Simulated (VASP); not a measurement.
Wanted: the native input for a VASP 6.6.1 run.

| Quantity | Value |
| --- | --- |
| Task | relaxation of cell and atoms |
| Functional | LDA |
| Potentials or basis | VASP PAW LDA potentials, release 64 (I) |
| Cutoff | 600 eV |
| k mesh | 15 × 15 × 15 |
| Occupations | fermi-dirac, width 0.05 eV |
| Spin | no spin polarisation |
| Target pressure | 35 GPa |
| Dipole correction | no |
| Further INCAR settings | ALGO = Normal; EDIFF = 1e-06; IBRION = 2; EDIFFG = -0.005; NSW = 32; ISIF = 3 |

The structure of I lies in POSCAR:

```
I
1.0
   -1.7633528282      1.7633528282      1.7633528282
    1.7633528282     -1.7633528282      1.7633528282
    1.7633528282      1.7633528282     -1.7633528282
I
1
Direct
    0.0000000000      0.0000000000      0.0000000000
```

The input as run:

INCAR

```
SYSTEM = I
  ALGO = Normal
  EDIFF = 1E-6
  EDIFFG = -0.005
  ENCUT = 600
  GGA = CA
  IBRION = 2
  ISIF = 3
  ISMEAR = -1
  LASPH = .TRUE.
  LCHARG = .FALSE.
  LREAL = .FALSE.
  LWAVE = .FALSE.
  NELM = 100
  NSW = 32
  PREC = Accurate
  PSTRESS = 350.0
  SIGMA = 0.05
```

KPOINTS

```
k-points
0
G
  15 15 15
  0 0 0
```

Potentials or basis: VASP PAW LDA potentials, release 64 (I).

Command:

```console
$ cat potpaw_LDA.64/I/POTCAR > POTCAR
$ mpirun -np 1 vasp_std > vasp.out
```

It gave:

- Relaxed volume: 21.94 Å³/atom
- Relaxed cell: a = 3.054 Å, b = 3.054 Å, c = 3.054 Å, α = 109.47°, β = 109.47°, γ = 109.47°
- Space group after relaxing (to 0.1 Å): Im-3m (No. 229)
- Energy change on relaxing (the run minimises the enthalpy): -1.2 meV/atom
- Ionic steps: 3
- Pressure after relaxing: 35.0 GPa
- Band gap on the k mesh: zero (an odd number of electrons rules out a gap without spin polarisation)

Caveat: the cell is relaxed towards a set pressure, so the run minimises the enthalpy, not the energy; spin-orbit coupling is left out, which moves the levels of the heavy elements; an odd number of electrons without spin polarisation forces a metal; a magnetic or distorted state may lie lower.

Wall time 15 s on 1 thread of Intel Xeon 8481C, on a shared host, peak memory 0.14 GiB.
